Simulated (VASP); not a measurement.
CoC4N6, 22 atoms in the cell. Symmetry: Pnnm, No. 58, orthorhombic system. The conventional cell has a = 5.975 Å, b = 7.043 Å, c = 7.404 Å, α = 90.00°, β = 90.00°, γ = 90.00°. Within 2.8 Å of Co (site symmetry 2/m) lie 6 N at 2.09 to 2.15 Å. Within 1.6 Å of C (site symmetry 1) lie 2 N at 1.16 to 1.32 Å. N (site symmetry 1) has 1 C at 1.16 Å within 1.6 Å. Within 1.8 Å of N (site symmetry m) lie 2 C at 1.32 Å. 

| Quantity | Value |
| --- | --- |
| Program | VASP 6.6.1 |
| Task | electric field gradients |
| Functional | PBE |
| Potentials or basis | VASP PAW PBE potentials, release 64 (Co, C, N) |
| Cutoff | 520 eV |
| k mesh | 5 × 4 × 4 |
| Occupations | fermi-dirac, width 0.02 eV |
| Spin | collinear spin, ferromagnetic start |
| Starting moments | [3.0, 3.0, 0.0, 0.0, 0.0, 0.0, 0.0, 0.0, 0.0, 0.0, 0.0, 0.0, 0.0, 0.0, 0.0, 0.0, 0.0, 0.0, 0.0, 0.0, 0.0, 0.0] μB |
| Dipole correction | no |
| Further INCAR settings | LREAL = Auto; ALGO = Normal; EDIFF = 1e-08; NBANDS = 76 |

Potentials or basis: VASP PAW PBE potentials, release 64 (Co, C, N).

Launch:

```sh
$ cat potpaw_PBE.64/Co/POTCAR potpaw_PBE.64/C/POTCAR potpaw_PBE.64/N/POTCAR > POTCAR
$ mpirun -np 4 vasp_std > vasp.out
```

Hardware: 4 MPI ranks on AMD EPYC 9R45 96-Core Processor (Zen 5), with other jobs on the host.

Problem. Estimate the wall time of this run.

Solution. It took 8.2 min on 4 MPI ranks on AMD EPYC 9R45 96-Core Processor (Zen 5), on a shared host, peak memory 0.99 GiB a rank. Counts: scf iterations 27, k points 27.
